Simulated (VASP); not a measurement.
Runs of VASP 6.6.1 on FePt. The structure is that of space group P4/mmm (No. 123), or close to it. The cells are those of the table. 

```tsv
level	potentials or basis	cell	k mesh	cutoff (eV)	gap on the mesh (eV)	pressure (GPa)	moment (μB)
PBE	VASP PAW PBE potentials, release 64 (Fe, Pt)	a = 2.818, b = 2.818, c = 3.884 Å, 2 atoms	16 × 16 × 12	520	none	-15.4	(c)
PBE	VASP PAW PBE potentials, release 64 (Fe, Pt)	a = 2.724, b = 2.724, c = 3.720 Å, 2 atoms	6 × 6 × 6	600	none	3.1	(a)
LDA	VASP PAW LDA potentials, release 64 (Fe, Pt)	a = 2.729, b = 2.729, c = 3.767 Å, 2 atoms	16 × 16 × 12	520	none	-16.0	(b)
PBE	VASP PAW PBE potentials, release 64 (Fe, Pt)	a = 2.782, b = 2.782, c = 3.840 Å, 2 atoms	16 × 16 × 12	520	none	-10.4	3.39
```

Alike in all rows: task single point; spin collinear, ferromagnetic start; smearing gaussian 0.1 eV.

Problem. Estimate the missing entries.

Solution. (a) 3.32; (b) 3.18; (c) 3.44.

Caveats: some runs use coarse meshes; spin-orbit coupling is left out, which moves the levels of the heavy elements; the cell stands under tension (at least some runs).

A k mesh can miss the band edges, and the runs leave out spin-orbit coupling on Pt.

A gap of «none» marks levels without a gap at the run's occupations.

Wall-clock times with 2 atoms in the input: PBE single point (3 runs), 48 s to 2.4 min each; LDA single point, 4.2 min. They ran on one MPI rank of various Intel Xeon processors. Launch command: `mpirun -np 1 vasp_std > vasp.out`. The times give a sense of scale, and aren't a controlled comparison. The hosts were shared with other jobs.
